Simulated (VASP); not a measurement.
# MnF2 (P4_2/mnm) in VASP: single point with PBE

Aim: the single point of MnF2 with PBE.

All numbers are computed with VASP 6.6.1; they aren't measurements. Logs are shortened: lines on timing, memory, paths and dates and some standing lists are left out, and cuts for length are marked.

## 1. The cell of the first run

The structure is tetragonal, space group P4_2/mnm (No. 136). The conventional cell has a = 5.081 Å, b = 5.081 Å, c = 3.360 Å, α = 90.00°, β = 90.00°, γ = 90.00°. Within 2.9 Å of Mn (site symmetry mmm) lie 6 F at 2.17 to 2.21 Å. Within 2.9 Å of F (site symmetry m2m) lie 3 Mn at 2.17 to 2.21 Å and 1 F at 2.76 Å.

## 2. Single point, PBE, collinear spin, ferromagnetic start (14.45 Å³/atom)

Input file INCAR:

```
SYSTEM = MnF2
PREC = Accurate ; ENCUT = 520
EDIFF = 1E-6 ; ISMEAR = 0
SIGMA = 0.02 ; LREAL = .FALSE.
LASPH = .TRUE. ; NELM = 150
ALGO = Normal ; ISIF = 2
LWAVE = .FALSE. ; LCHARG = .FALSE.
ISPIN = 2 ; MAGMOM = 4.65 4.65 0 0 0 0
LORBIT = 11 ; LMAXMIX = 4
GGA = PE ; NBANDS = 40
```

Input file KPOINTS:

```
Automatic mesh
0
G
  6 6 8
  0 0 0
```

Input file POSCAR:

```
MnF2
1.0
    5.0807284418      0.0000000000      0.0000000000
    0.0000000000      5.0807284418      0.0000000000
    0.0000000000      0.0000000000      3.3596656671
Mn F
2 4
Direct
    0.0000000000      0.0000000000      0.0000000000
    0.5000000000      0.5000000000      0.5000000000
    0.3080337180      0.3080337180      0.0000000000
    0.1919662820      0.8080337180      0.5000000000
    0.6919662820      0.6919662820      0.0000000000
    0.8080337180      0.1919662820      0.5000000000
```

Potentials or basis: VASP PAW PBE potentials, release 64 (Mn_pv, F).

Launch:

```bash
$ cat potpaw_PBE.64/Mn_pv/POTCAR potpaw_PBE.64/F/POTCAR > POTCAR
$ mpirun -np 1 vasp_std > vasp.out
```

OUTCAR:

```text
SYSTEM = MnF2
   PREC = Accurate
   ENCUT = 520
   EDIFF = 1E-6
   ISMEAR = 0
   LREAL = .FALSE.
   LASPH = .TRUE.
   NELM = 150
   ISIF = 2
   ISPIN = 2
   LORBIT = 11
   GGA = PE

 ion  position               nearest neighbor table
   1  0.000  0.000  0.000-   4 2.17   6 2.17   4 2.17   6 2.17   5 2.21   3 2.21
   2  0.500  0.500  0.500-   3 2.17   5 2.17   3 2.17   5 2.17   4 2.21   6 2.21
   3  0.308  0.308  0.000-   2 2.17   2 2.17   1 2.21
   4  0.192  0.808  0.500-   1 2.17   1 2.17   2 2.21
   5  0.692  0.692  0.000-   2 2.17   2 2.17   1 2.21
   6  0.808  0.192  0.500-   1 2.17   1 2.17   2 2.21

  LATTYP: Found a simple tetragonal cell.
 ALAT       =     5.0807284418
 C/A-ratio  =     0.6612566890

  Lattice vectors:

 A1 = (   5.0807284418,   0.0000000000,   0.0000000000)
 A2 = (   0.0000000000,   5.0807284418,   0.0000000000)
 A3 = (   0.0000000000,   0.0000000000,   3.3596656671)

Analysis of symmetry for initial positions (statically):
=====================================================================
 Subroutine PRICEL returns:
 Original cell was already a primitive cell.

 Routine SETGRP: Setting up the symmetry group for a
 simple tetragonal supercell.

 Subroutine GETGRP returns: Found 16 space group operations
 (whereof  8 operations were pure point group operations)
 out of a pool of 16 trial point group operations.

The static configuration has the point symmetry D_2h.
 The point group associated with its full space group is D_4h.

Analysis of symmetry for dynamics (positions and initial velocities):
=====================================================================
 Subroutine PRICEL returns:
 Original cell was already a primitive cell.

 Routine SETGRP: Setting up the symmetry group for a
 simple tetragonal supercell.

 Subroutine GETGRP returns: Found 16 space group operations
 (whereof  8 operations were pure point group operations)
 out of a pool of 16 trial point group operations.

The dynamic configuration has the point symmetry D_2h.
 The point group associated with its full space group is D_4h.

Analysis of structural, dynamic, and magnetic symmetry:
=====================================================================
 Subroutine PRICEL returns:
 Original cell was already a primitive cell.

 Routine SETGRP: Setting up the symmetry group for a
 simple tetragonal supercell.

 Subroutine GETGRP returns: Found 16 space group operations
 (whereof  8 operations were pure point group operations)
 out of a pool of 16 trial point group operations.

The overall configuration has the point symmetry D_2h.
 The point group associated with its full space group is D_4h.

 Subroutine INISYM returns: Found 16 space group operations
 (whereof  8 operations are pure point group operations),
 and found     1 'primitive' translations

----------------------------------------------------------------------------------------

                                     Primitive cell

  volume of cell :      86.7257

  direct lattice vectors                    reciprocal lattice vectors
     5.080728442  0.000000000  0.000000000     0.196822171  0.000000000  0.000000000
     0.000000000  5.080728442  0.000000000     0.000000000  0.196822171  0.000000000
     0.000000000  0.000000000  3.359665667     0.000000000  0.000000000  0.297648665

  length of vectors
     5.080728442  5.080728442  3.359665667     0.196822171  0.196822171  0.297648665

  position of ions in fractional coordinates (direct lattice)
     0.000000000  0.000000000  0.000000000
     0.500000000  0.500000000  0.500000000
     0.308033718  0.308033718  0.000000000
     0.191966282  0.808033718  0.500000000
     0.691966282  0.691966282  0.000000000
     0.808033718  0.191966282  0.500000000

  ion indices of the primitive-cell ions
   primitive index   ion index
                 1           1
                 2           2
                 3           3
                 4           4
                 5           5
                 6           6

----------------------------------------------------------------------------------------

 KPOINTS: Automatic mesh

Automatic generation of k-mesh.
[... 49 lines left out ...]
   number of dos      NEDOS =    301   number of ions     NIONS =      6
   total plane-waves  NPLWV =  44800
   dimension x,y,z NGX =    40 NGY =   40 NGZ =   28
   dimension x,y,z NGXF=    80 NGYF=   80 NGZF=   56
   ions per type =               2   4
   NGX,Y,Z   is equivalent  to a cutoff of  13.09, 13.09, 13.86 a.u.
   NGXF,Y,Z  is equivalent  to a cutoff of  26.18, 26.18, 27.71 a.u.
 SYSTEM =  MnF2
   PREC   = accura    normal or accurate (medium, high low for compatibility)
   ISTART =      0    job   : 0-new  1-cont  2-samecut
   ICHARG =      2    charge: 1-file 2-atom 10-const
   ISPIN  =      2    spin polarized calculation?
   LNONCOLLINEAR =      F non collinear calculations
   LSORBIT =      F    spin-orbit coupling
   LASPH  =      T    aspherical Exc in radial PAW
   ENCUT  =  520.0 eV  38.22 Ry    6.18 a.u.   9.45  9.45  6.25*2*pi/ulx,y,z
   NELM   =    150;   NELMIN=  2; NELMDL= -5     # of ELM steps
   EDIFF  = 0.1E-05   stopping-criterion for ELM
   LREAL  =      F    real-space projection
   EDIFFG = 0.1E-04   stopping-criterion for IOM
   NSW    =      0    number of steps for IOM
   IBRION =     -1    ionic relax: 0-MD 1-quasi-New 2-CG
   NFREE  =      0    steps in history (QN), initial steepest desc. (CG)
   ISIF   =      2    stress and relaxation
   ISYM   =      2    0-nonsym 1-usesym 2-fastsym
   POTIM  = 0.5000    time-step for ionic-motion
   TEBEG  =    0.0;   TEEND  =   0.0 temperature during run
   PSTRESS=    0.0 pullay stress
   NELECT =      54.0000    total number of electrons
   NUPDOWN=      -1.0000    fix difference up-down
   EMIN   =  10.00;   EMAX   =-10.00  energy-range for DOS
   EFERMI =   0.00;   METHOD = LEGACY
   ISMEAR =     0;   SIGMA  =   0.02  broadening in eV -4-tet -1-fermi 0-gaus
   EFERMI_NEDOS =   21; number of points for ismear=-14 and -15
   IALGO  =     38    algorithm
   IMIX   =      4    mixing-type and parameters
     AMIX     =   0.40;   BMIX     =  1.00
     AMIX_MAG =   1.60;   BMIX_MAG =  1.00
  volume/ion in A,a.u.               =      14.45        97.54
  Fermi-wavevector in a.u.,A,eV,Ry     =   1.397945  2.641733 26.589187  1.954250
  Thomas-Fermi vector in A             =   2.521151
   LORBIT       =     11    0 simple, 1 ext, 2 COOP (PROOUT), +10 PAW based schemes
   GGA     = PE    functional components
   LHFCALC =     F    Hartree Fock is set to
   AEXX    =    0.0000 exact exchange contribution
   IVDW    =     0    specifies the selected vdW correction
   LEPSILON=     F    determine dielectric tensor
   LRPA    =     F    only Hartree local field effects (RPA)
 spin polarized calculation
 Gauss-broadening in eV      SIGMA  =   0.02
  energy-cutoff  :      520.00
  volume of cell :       86.73
 maximum number of plane-waves:      2361
 NGX is ok and might be reduce to    40

 number of electron      53.9999977 magnetization      10.0000060

 number of electron      53.9999977 magnetization       9.9999947

 Free energy of the ion-electron system (eV)
  ---------------------------------------------------
  ext. energy  EPLUGINS =         0.00000000
  ---------------------------------------------------
  free energy    TOTEN  =       -39.28223669 eV

  energy without entropy =      -39.28223669  energy(sigma->0) =      -39.28223669

 E-fermi :   2.0875     XC(G=0):  -9.2544

 val. band max:        2.0063087795   @ k =   0.0000   0.0000   0.0000
 cond. band min:       3.4280372562   @ k =   0.0000   0.0000   0.0000
 fundamental gap:      1.4217284767
 Fermi energy:         2.0874683245

 spin component 1

 k-point     1 :       0.0000    0.0000    0.0000
  band No.  band energies     occupation
      1     -47.8283      1.00000
      2     -47.8283      1.00000
      3     -47.8066      1.00000
      4     -47.8066      1.00000
      5     -47.7722      1.00000
      6     -47.7713      1.00000
[... 997 lines left out ...]
     38      11.7487      0.00000
     39      12.8906      0.00000

 [... further k-points ...]

 spin component 2

 k-point     1 :       0.0000    0.0000    0.0000
  band No.  band energies     occupation
      1     -42.8450      1.00000
      2     -42.8450      1.00000
      3     -42.8192      1.00000
      4     -42.8192      1.00000
      5     -42.7795      1.00000
      6     -42.7781      1.00000
[... 997 lines left out ...]
     38      12.7776      0.00000
     39      13.6905      0.00000

 [... further k-points ...]

 [bands above 39 left out]

------------------------ aborting loop because EDIFF is reached ----------------------------------------

  FORCE on cell =-STRESS in cart. coord.  units (eV):
  Direction    XX          YY          ZZ          XY          YZ          ZX
  --------------------------------------------------------------------------------------
  -------------------------------------------------------------------------------------
  Total       -2.2353249     -2.2353249     -2.2108197      0.0000000      0.0000000      0.0000000
  in kB      -41.2955458    -41.2955458    -40.8428346      0.0000000      0.0000000      0.0000000
  external PRESSURE =     -41.1446420 kB  Pullay stress =       0.0000000 kB

 VOLUME and BASIS-vectors are now :
 -----------------------------------------------------------------------------
  energy-cutoff  :      520.00
  volume of cell :       86.73
      direct lattice vectors                 reciprocal lattice vectors
     5.080728442  0.000000000  0.000000000     0.196822171  0.000000000  0.000000000
     0.000000000  5.080728442  0.000000000     0.000000000  0.196822171  0.000000000
     0.000000000  0.000000000  3.359665667     0.000000000  0.000000000  0.297648665

 POSITION                                       TOTAL-FORCE (eV/Angst)
 -----------------------------------------------------------------------------------
      0.00000      0.00000      0.00000         0.000000      0.000000      0.000000
      2.54036      2.54036      1.67983         0.000000      0.000000      0.000000
      1.56504      1.56504      0.00000        -0.011043     -0.011043      0.000000
      0.97533      4.10540      1.67983         0.011043     -0.011043      0.000000
      3.51569      3.51569      0.00000         0.011043      0.011043      0.000000
      4.10540      0.97533      1.67983        -0.011043      0.011043      0.000000
 -----------------------------------------------------------------------------------
    total drift:                               -0.000000      0.000000     -0.000000

  FREE ENERGIE OF THE ION-ELECTRON SYSTEM (eV)
  ---------------------------------------------------
  free  energy   TOTEN  =       -39.2822366865 eV

  energy  without entropy=      -39.2822366865  energy(sigma->0) =      -39.28223669

 total charge

# of ion       s       p       d       tot
------------------------------------------
    1        0.149   6.119   4.913  11.181
    2        0.149   6.119   4.913  11.181
    3        1.734   4.347   0.000   6.081
    4        1.734   4.347   0.000   6.081
    5        1.734   4.347   0.000   6.081
    6        1.734   4.347   0.000   6.081
--------------------------------------------------
tot          7.232  29.628   9.826  46.686

 magnetization (x)

# of ion       s       p       d       tot
------------------------------------------
    1        0.024   0.019   4.560   4.603
    2        0.024   0.019   4.560   4.603
    3        0.007   0.073   0.000   0.080
    4        0.007   0.073   0.000   0.080
    5        0.007   0.073   0.000   0.080
    6        0.007   0.073   0.000   0.080
--------------------------------------------------
tot          0.078   0.329   9.120   9.526
```

Run time: 4.6 min. Hardware: 1 thread of Intel Xeon 8481C, shared host; peak memory 0.39 GiB.

Results:

| Property | Result |
| --- | --- |
| Free energy | -39.2822 eV |
| Pressure | -4.1 GPa |
| Largest force | 0.016 eV/Å |
| Band gap on the k mesh | 1.42 eV |
| Net moment | 10.00 μB per cell |
| Site moments | Mn +4.60; F +0.08 μB |
| Valence electrons inside the program's atomic spheres | Mn 11.18; F 6.08 |

Forces in eV/Å, atoms in the order of the input:
```
Mn   0.000  0.000  0.000
Mn   0.000  0.000  0.000
F   -0.011 -0.011  0.000
F    0.011 -0.011  0.000
F    0.011  0.011  0.000
F   -0.011  0.011  0.000
```

Levels at points of the mesh, in eV from the valence-band top:
Spin up:
| k point | band 28 | band 29 | band 30 | band 31 | band 32 | band 33 | band 34 | band 35 | band 36 | band 37 |
| --- | --- | --- | --- | --- | --- | --- | --- | --- | --- | --- |
| (0.00, 0.00, 0.00) | -1.58 | -1.30 | -0.30 | -0.30 | 0.00 | 1.42 | 6.77 | 6.77 | 7.36 | 9.62 |
| (0.50, 0.00, 0.00) | -1.62 | -0.70 | -0.70 | -0.38 | -0.38 | 3.58 | 3.58 | 7.94 | 7.94 | 9.54 |
| (0.50, 0.50, 0.00) | -1.57 | -0.98 | -0.98 | -0.30 | -0.30 | 4.81 | 4.81 | 5.82 | 5.82 | 11.56 |
| (0.00, 0.00, 0.50) | -1.54 | -0.91 | -0.91 | -0.89 | -0.89 | 5.86 | 5.86 | 9.36 | 9.36 | 9.84 |
| (0.50, 0.00, 0.50) | -1.50 | -1.39 | -1.39 | -0.20 | -0.20 | 6.78 | 6.78 | 7.08 | 7.08 | 10.75 |
| (0.50, 0.50, 0.50) | -1.62 | -0.93 | -0.93 | -0.74 | -0.74 | 6.61 | 6.61 | 8.19 | 8.19 | 8.84 |
Spin down:
| k point | band 18 | band 19 | band 20 | band 21 | band 22 | band 23 | band 24 | band 25 | band 26 | band 27 |
| --- | --- | --- | --- | --- | --- | --- | --- | --- | --- | --- |
| (0.00, 0.00, 0.00) | -4.96 | -4.24 | -3.85 | -3.85 | -3.58 | 2.20 | 2.22 | 2.53 | 2.54 | 2.63 |
| (0.50, 0.00, 0.00) | -4.69 | -4.56 | -4.56 | -3.87 | -3.87 | 2.35 | 2.35 | 2.71 | 2.71 | 2.72 |
| (0.50, 0.50, 0.00) | -4.59 | -4.22 | -4.22 | -4.15 | -4.15 | 2.24 | 2.24 | 2.63 | 2.63 | 2.73 |
| (0.00, 0.00, 0.50) | -4.81 | -4.31 | -4.31 | -4.21 | -4.21 | 2.51 | 2.51 | 2.60 | 2.60 | 2.72 |
| (0.50, 0.00, 0.50) | -4.97 | -4.25 | -4.25 | -4.01 | -4.01 | 2.32 | 2.32 | 2.66 | 2.66 | 2.84 |
| (0.50, 0.50, 0.50) | -4.79 | -3.98 | -3.98 | -3.98 | -3.98 | 2.51 | 2.51 | 2.58 | 2.58 | 2.78 |

Caveat: the cell stands under tension; the run started ferromagnetic, and an antiferromagnetic order may lie lower in energy.
